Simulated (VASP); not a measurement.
# ZrS2 in VASP: further runs

The runs below take ZrS2 through single point, with PBE+D3(BJ).

Program: VASP 6.6.1. These are calculated values, not measurements. Logs are shortened: lines on timing, memory, paths and dates and some standing lists are left out, and cuts for length are marked.

### 1 The cell of the first run

The cell holds a slab with vacuum, 3 atoms: a = 3.649 Å, b = 3.649 Å, c = 32.000 Å, α = 90.00°, β = 90.00°, γ = 120.00°.

### 2 Single point, PBE+D3(BJ)

INCAR reads:

```
SYSTEM = ZrS2
ALGO = Normal ; DIPOL = 0.5 0.5 0.500
EDIFF = 1E-6 ; ENCUT = 400
GGA = PE ; GGA_COMPAT = .FALSE.
IDIPOL = 3 ; ISIF = 2
ISMEAR = 0 ; IVDW = 12
LASPH = .TRUE. ; LCHARG = .FALSE.
LDIPOL = .TRUE. ; LREAL = .FALSE.
LWAVE = .FALSE. ; NBANDS = 19
NELM = 120 ; NELMDL = -8
PREC = Accurate ; SIGMA = 0.02
```

KPOINTS reads:

```
k-points
0
G
  12 12 1
  0 0 0
```

POSCAR reads:

```
ZrS2
1.0
    3.6486063050      0.0000000000      0.0000000000
   -1.8243031525      3.1597857485      0.0000000000
    0.0000000000      0.0000000000     32.0000000000
Zr S
1 2
Direct
    0.0000000000      0.0000000000      0.5000000000
    0.3333333333      0.6666666667      0.5455904720
    0.6666666667      0.3333333333      0.4544095280
```

Potentials or basis: VASP PAW PBE potentials, release 64 (Zr_sv, S).

Started as:

```
cat potpaw_PBE.64/Zr_sv/POTCAR potpaw_PBE.64/S/POTCAR > POTCAR
mpirun -np 1 vasp_std > vasp.out
```

OUTCAR:

```text
SYSTEM = ZrS2
   EDIFF = 1E-6
   ENCUT = 400
   GGA = PE
   ISIF = 2
   ISMEAR = 0
   IVDW = 12
   LASPH = .TRUE.
   LREAL = .FALSE.
   NELM = 120
   NELMDL = -8
   PREC = Accurate
 IVDW          = 12

 ion  position               nearest neighbor table
   1  0.000  0.000  0.500-   2 2.56   3 2.56   2 2.56   3 2.56   3 2.56   2 2.56
   2  0.333  0.667  0.546-   1 2.56   1 2.56   1 2.56
   3  0.667  0.333  0.454-   1 2.56   1 2.56   1 2.56

  LATTYP: Found a hexagonal cell.
 ALAT       =     3.6486063050
 C/A-ratio  =     8.7704721543

  Lattice vectors:

 A1 = (   3.6486063050,   0.0000000000,   0.0000000000)
 A2 = (  -1.8243031525,   3.1597857485,   0.0000000000)
 A3 = (   0.0000000000,   0.0000000000,  32.0000000000)

Analysis of symmetry for initial positions (statically):
=====================================================================
 Subroutine PRICEL returns:
 Original cell was already a primitive cell.

 Routine SETGRP: Setting up the symmetry group for a
 hexagonal supercell.

 Subroutine GETGRP returns: Found 12 space group operations
 (whereof 12 operations were pure point group operations)
 out of a pool of 24 trial point group operations.

The static configuration has the point symmetry D_3d.

Analysis of symmetry for dynamics (positions and initial velocities):
=====================================================================
 Subroutine PRICEL returns:
 Original cell was already a primitive cell.

 Routine SETGRP: Setting up the symmetry group for a
 hexagonal supercell.

 Subroutine GETGRP returns: Found 12 space group operations
 (whereof 12 operations were pure point group operations)
 out of a pool of 24 trial point group operations.

The dynamic configuration has the point symmetry D_3d.

 Subroutine INISYM returns: Found 12 space group operations
 (whereof 12 operations are pure point group operations),
 and found     1 'primitive' translations

----------------------------------------------------------------------------------------

                                     Primitive cell

  volume of cell :     368.9221

  direct lattice vectors                    reciprocal lattice vectors
     3.648606305  0.000000000  0.000000000     0.274077255  0.158238577  0.000000000
    -1.824303152  3.159785749  0.000000000     0.000000000  0.316477154  0.000000000
     0.000000000  0.000000000 32.000000000     0.000000000  0.000000000  0.031250000

  length of vectors
     3.648606305  3.648606305 32.000000000     0.316477154  0.316477154  0.031250000

  position of ions in fractional coordinates (direct lattice)
     0.000000000  0.000000000  0.500000000
     0.333333333  0.666666667  0.545590472
     0.666666667  0.333333333  0.454409528

  ion indices of the primitive-cell ions
   primitive index   ion index
                 1           1
                 2           2
                 3           3

----------------------------------------------------------------------------------------

 KPOINTS: k-points

Automatic generation of k-mesh.
 Grid dimensions read from file:
 generate k-points for:   12   12    1

 Generating k-lattice:

  Cartesian coordinates                     Fractional coordinates (reciprocal lattice)
     0.022839771  0.013186548  0.000000000     0.083333333 -0.000000000  0.000000000
     0.000000000  0.026373096  0.000000000     0.000000000  0.083333333  0.000000000
     0.000000000  0.000000000  0.031250000     0.000000000  0.000000000  1.000000000

  Length of vectors
     0.026373096  0.026373096  0.031250000

  Shift w.r.t. Gamma in fractional coordinates (k-lattice)
     0.000000000  0.000000000  0.000000000

 Subroutine IBZKPT returns following result:
 ===========================================

 Found     19 irreducible k-points:

 Following reciprocal coordinates:
            Coordinates               Weight
  0.000000  0.000000  0.000000      1.000000
  0.083333 -0.000000  0.000000      6.000000
  0.166667  0.000000  0.000000      6.000000
  0.250000 -0.000000  0.000000      6.000000
  0.333333 -0.000000  0.000000      6.000000
  0.416667  0.000000  0.000000      6.000000
[... 11 lines left out ...]
  0.333333  0.250000  0.000000     12.000000
  0.333333  0.333333  0.000000      2.000000
   k-points           NKPTS =     19   k-points in BZ     NKDIM =     19   number of bands    NBANDS=     19
   number of dos      NEDOS =    301   number of ions     NIONS =      3
   total plane-waves  NPLWV = 120960
   dimension x,y,z NGX =    24 NGY =   24 NGZ =  210
   dimension x,y,z NGXF=    48 NGYF=   48 NGZF=  420
   ions per type =               1   2
   NGX,Y,Z   is equivalent  to a cutoff of  10.94, 10.94, 10.91 a.u.
   NGXF,Y,Z  is equivalent  to a cutoff of  21.87, 21.87, 21.82 a.u.
 SYSTEM =  ZrS2
   PREC   = accura    normal or accurate (medium, high low for compatibility)
   ISTART =      0    job   : 0-new  1-cont  2-samecut
   ICHARG =      2    charge: 1-file 2-atom 10-const
   ISPIN  =      1    spin polarized calculation?
   LNONCOLLINEAR =      F non collinear calculations
   LSORBIT =      F    spin-orbit coupling
   LASPH  =      T    aspherical Exc in radial PAW
   ENCUT  =  400.0 eV  29.40 Ry    5.42 a.u.   5.95  5.95 52.18*2*pi/ulx,y,z
   NELM   =    120;   NELMIN=  2; NELMDL= -8     # of ELM steps
   EDIFF  = 0.1E-05   stopping-criterion for ELM
   LREAL  =      F    real-space projection
   EDIFFG = 0.1E-04   stopping-criterion for IOM
   NSW    =      0    number of steps for IOM
   IBRION =     -1    ionic relax: 0-MD 1-quasi-New 2-CG
   NFREE  =      0    steps in history (QN), initial steepest desc. (CG)
   ISIF   =      2    stress and relaxation
   ISYM   =      2    0-nonsym 1-usesym 2-fastsym
   POTIM  = 0.5000    time-step for ionic-motion
   TEBEG  =    0.0;   TEEND  =   0.0 temperature during run
   PSTRESS=    0.0 pullay stress
   NELECT =      24.0000    total number of electrons
   NUPDOWN=      -1.0000    fix difference up-down
   EMIN   =  10.00;   EMAX   =-10.00  energy-range for DOS
   EFERMI =   0.00;   METHOD = LEGACY
   ISMEAR =     0;   SIGMA  =   0.02  broadening in eV -4-tet -1-fermi 0-gaus
   EFERMI_NEDOS =   21; number of points for ismear=-14 and -15
   IALGO  =     38    algorithm
   IMIX   =      4    mixing-type and parameters
     AMIX     =   0.40;   BMIX     =  1.00
     AMIX_MAG =   1.60;   BMIX_MAG =  1.00
  volume/ion in A,a.u.               =     122.97       829.87
  Fermi-wavevector in a.u.,A,eV,Ry     =   0.658416  1.244226  5.898284  0.433512
  Thomas-Fermi vector in A             =   1.730231
   LORBIT       =      0    0 simple, 1 ext, 2 COOP (PROOUT), +10 PAW based schemes
   GGA     = PE    functional components
   LHFCALC =     F    Hartree Fock is set to
   AEXX    =    0.0000 exact exchange contribution
   IVDW    =    12    specifies the selected vdW correction
   LEPSILON=     F    determine dielectric tensor
   LRPA    =     F    only Hartree local field effects (RPA)
 non-spin polarized calculation
 Gauss-broadening in eV      SIGMA  =   0.02
  energy-cutoff  :      400.00
  volume of cell :      368.92
 maximum number of plane-waves:      6768
 NGX is ok and might be reduce to    24
   NGX = 11   NGY = 11   NGZ =105

 dipolmoment           0.000000      0.000000      0.000000 electrons x Angstroem

 number of electron      24.0000009 magnetization

 dipolmoment           0.000000      0.000000     -0.000000 electrons x Angstroem

 Free energy of the ion-electron system (eV)
  ---------------------------------------------------
  ext. energy  EPLUGINS =         0.00000000
  ---------------------------------------------------
  free energy    TOTEN  =       -21.42642371 eV

  energy without entropy =      -21.42642371  energy(sigma->0) =      -21.42642371

 E-fermi :  -4.2319     XC(G=0):  -2.0882

 val. band max:       -4.3779677394   @ k =   0.0000   0.0000   0.0000
 cond. band min:      -3.2767444262   @ k =   0.5000  -0.0000   0.0000
 fundamental gap:      1.1012233131
 Fermi energy:        -4.2318768229

 k-point     1 :       0.0000    0.0000    0.0000
  band No.  band energies     occupation
      1     -53.2351      2.00000
      2     -31.3026      2.00000
      3     -31.1430      2.00000
      4     -31.1430      2.00000
      5     -16.8143      2.00000
      6     -15.6667      2.00000
[... 11 lines left out ...]
     18       1.1617      0.00000
     19       1.6244      0.00000

 k-point     2 :       0.0833   -0.0000    0.0000
  band No.  band energies     occupation
      1     -53.2337      2.00000
      2     -31.2985      2.00000
      3     -31.1619      2.00000
      4     -31.1470      2.00000
      5     -16.7423      2.00000
      6     -15.6768      2.00000
[... 11 lines left out ...]
     18       1.3667      0.00000
     19       1.7673      0.00000

 k-point     3 :       0.1667    0.0000    0.0000
  band No.  band energies     occupation
      1     -53.2300      2.00000
      2     -31.2875      2.00000
      3     -31.2129      2.00000
      4     -31.1580      2.00000
      5     -16.5422      2.00000
      6     -15.7025      2.00000
[... 11 lines left out ...]
     18       1.8458      0.00000
     19       2.1353      0.00000

 k-point     4 :       0.2500   -0.0000    0.0000
  band No.  band energies     occupation
      1     -53.2250      2.00000
      2     -31.2846      2.00000
      3     -31.2695      2.00000
      4     -31.1730      2.00000
      5     -16.2668      2.00000
      6     -15.7249      2.00000
[... 11 lines left out ...]
     18       2.3883      0.00000
     19       2.6536      0.00000

 k-point     5 :       0.3333   -0.0000    0.0000
  band No.  band energies     occupation
      1     -53.2199      2.00000
      2     -31.3505      2.00000
      3     -31.2560      2.00000
      4     -31.1879      2.00000
      5     -16.0384      2.00000
      6     -15.6773      2.00000
[... 11 lines left out ...]
     18       2.5389      0.00000
     19       3.2580      0.00000

 k-point     6 :       0.4167    0.0000    0.0000
  band No.  band energies     occupation
      1     -53.2162      2.00000
      2     -31.3993      2.00000
      3     -31.2448      2.00000
      4     -31.1989      2.00000
      5     -15.9753      2.00000
      6     -15.5180      2.00000
[... 11 lines left out ...]
     18       2.1771      0.00000
     19       2.9503      0.00000

 k-point     7 :       0.5000   -0.0000    0.0000
  band No.  band energies     occupation
      1     -53.2148      2.00000
      2     -31.4171      2.00000
      3     -31.2406      2.00000
      4     -31.2028      2.00000
      5     -15.9720      2.00000
      6     -15.4343      2.00000
[... 11 lines left out ...]
     18       2.0733      0.00000
     19       2.8262      0.00000

 k-point     8 :       0.0833    0.0833    0.0000
  band No.  band energies     occupation
      1     -53.2312      2.00000
      2     -31.2909      2.00000
      3     -31.1959      2.00000
      4     -31.1555      2.00000
      5     -16.6059      2.00000
      6     -15.6950      2.00000
[... 146 lines left out ...]
 k-point    15 :       0.3333    0.1667    0.0000
  band No.  band energies     occupation
      1     -53.2148      2.00000
      2     -31.3813      2.00000
      3     -31.2442      2.00000
      4     -31.2367      2.00000
      5     -15.8466      2.00000
      6     -15.5743      2.00000
[... 11 lines left out ...]
     18       3.1293      0.00000
     19       3.6113      0.00000

 k-point    16 :       0.4167    0.1667    0.0000
  band No.  band energies     occupation
      1     -53.2136      2.00000
      2     -31.3930      2.00000
      3     -31.2471      2.00000
      4     -31.2375      2.00000
      5     -15.8493      2.00000
      6     -15.4972      2.00000
[... 11 lines left out ...]
     18       3.0126      0.00000
     19       3.5385      0.00000

 k-point    17 :       0.2500    0.2500    0.0000
  band No.  band energies     occupation
      1     -53.2148      2.00000
      2     -31.3640      2.00000
      3     -31.2591      2.00000
      4     -31.2395      2.00000
      5     -15.7410      2.00000
      6     -15.6846      2.00000
[... 11 lines left out ...]
     18       3.6895      0.00000
     19       3.7830      0.00000

 k-point    18 :       0.3333    0.2500    0.0000
  band No.  band energies     occupation
      1     -53.2129      2.00000
      2     -31.3659      2.00000
      3     -31.2858      2.00000
      4     -31.2356      2.00000
      5     -15.7337      2.00000
      6     -15.5786      2.00000
[... 11 lines left out ...]
     18       3.8212      0.00000
     19       4.1057      0.00000

 k-point    19 :       0.3333    0.3333    0.0000
  band No.  band energies     occupation
      1     -53.2123      2.00000
      2     -31.3314      2.00000
      3     -31.3314      2.00000
      4     -31.2337      2.00000
      5     -15.6364      2.00000
      6     -15.6364      2.00000
[... 11 lines left out ...]
     18       4.2343      0.00000
     19       4.7169      0.00000

------------------------ aborting loop because EDIFF is reached ----------------------------------------

 vacuum level on the upper side and lower side of the slab       (xc-potential included)        -0.007        -0.007

 Edisp (eV)   -0.73664

 E8    (eV) :    -0.3343

  FORCE on cell =-STRESS in cart. coord.  units (eV):
  Direction    XX          YY          ZZ          XY          YZ          ZX
  --------------------------------------------------------------------------------------
  -------------------------------------------------------------------------------------
  Total      -0.04606    -0.04606    -0.02526     0.00000     0.00000     0.00000
  in kB      -0.20005    -0.20005    -0.10970     0.00000     0.00000     0.00000
  external pressure =       -0.17 kB  Pullay stress =        0.00 kB

 VOLUME and BASIS-vectors are now :
 -----------------------------------------------------------------------------
  energy-cutoff  :      400.00
  volume of cell :      368.92
      direct lattice vectors                 reciprocal lattice vectors
     3.648606305  0.000000000  0.000000000     0.274077255  0.158238577  0.000000000
    -1.824303152  3.159785749  0.000000000     0.000000000  0.316477154  0.000000000
     0.000000000  0.000000000 32.000000000     0.000000000  0.000000000  0.031250000

 POSITION                                       TOTAL-FORCE (eV/Angst)
 -----------------------------------------------------------------------------------
      0.00000      0.00000     16.00000         0.000000      0.000000      0.000000
     -0.00000      2.10652     17.45890         0.000000     -0.000000      0.006842
      1.82430      1.05326     14.54110        -0.000000      0.000000     -0.006842
 -----------------------------------------------------------------------------------
    total drift:                               -0.000000     -0.000000      0.000000

  FREE ENERGIE OF THE ION-ELECTRON SYSTEM (eV)
  ---------------------------------------------------
  free  energy   TOTEN  =       -22.1630666862 eV

  energy  without entropy=      -22.1630666862  energy(sigma->0) =      -22.16306669

 vacuum level on the upper side and lower side of the slab         2.005         2.005
```

Wall time 2.2 min (1 thread of Intel Xeon 8481C, shared host); peak memory 0.39 GiB.

Results:

```
Free energy                : -22.1631 eV
Largest force              : 0.007 eV/Å
Band gap on the k mesh     : 1.10 eV (least direct gap 1.69 eV)
Dispersion energy per atom : -0.246 eV
```

Forces in eV/Å, atoms in the order of the input:
```
Zr   0.000  0.000  0.000
S    0.000  0.000  0.007
S    0.000  0.000 -0.007
```

Levels at points of the mesh, in eV from the valence-band top:
```tsv
k point	band 10	band 11	band 12	band 13	band 14	band 15
(0.00, 0.00, 0.00)	-0.88	0.00	0.00	1.69	1.69	2.57
(0.50, 0.00, 0.00)	-2.29	-1.19	-0.92	1.10	3.45	3.77
```

### 3 Single point, PBE+D3(BJ)

This run uses another cell than the first one.

INCAR reads:

```
  PREC = Accurate
  ENCUT = 400
  EDIFF = 1E-6
  ISMEAR = 0
  SIGMA = 0.02
  LREAL = False
  LASPH = True
  NELM = 120
  ALGO = Normal
  ISIF = 2
  LWAVE = False
  LCHARG = True
  LDIPOL = True
  IDIPOL = 3
  DIPOL = 0.5 0.5 0.500
  GGA = PE
  IVDW = 12
  LELF = True
  LVHAR = True
  LVACPOTAV = True
  NBANDS = 19
  GGA_COMPAT = False
  NELMDL = -8
```

KPOINTS reads:

```
Automatic mesh
0
Gamma
  12 12 1
```

POSCAR reads:

```
ZrS2
1.0
    3.6524066083      0.0000000000      0.0000000000
   -1.8262033042      3.1630769078      0.0000000000
    0.0000000000      0.0000000000     32.0000000000
Zr S
1 2
Direct
    0.0000000000      0.0000000000      0.5000000000
    0.3333333333      0.6666666667      0.5454933495
    0.6666666667      0.3333333333      0.4545066505
```

Potentials or basis: VASP PAW PBE potentials, release 64 (Zr_sv, S).

Started as:

```
cat potpaw_PBE.64/Zr_sv/POTCAR potpaw_PBE.64/S/POTCAR > POTCAR
mpirun -np 1 vasp_std > vasp.out
```

Wall time 2.4 min (1 thread of Intel Xeon 8481C, shared host); peak memory 0.39 GiB.

It converged, with:

```yaml
Free_energy: -22.1629 eV
Largest_force: 0.022 eV/Å
Band_gap_on_the_k_mesh: 1.12 eV (least direct gap 1.69 eV)
Dispersion_energy_per_atom: -0.245 eV
```

Forces on the atoms (eV/Å):
```
Zr   0.000  0.000  0.000
S    0.000  0.000  0.022
S    0.000  0.000 -0.022
```

Levels at points of the mesh, in eV from the valence-band top:
| k point | band 10 | band 11 | band 12 | band 13 | band 14 | band 15 |
| --- | --- | --- | --- | --- | --- | --- |
| (0.00, 0.00, 0.00) | -0.87 | 0.00 | 0.00 | 1.69 | 1.69 | 2.59 |
| (0.50, 0.00, 0.00) | -2.28 | -1.18 | -0.93 | 1.12 | 3.44 | 3.76 |
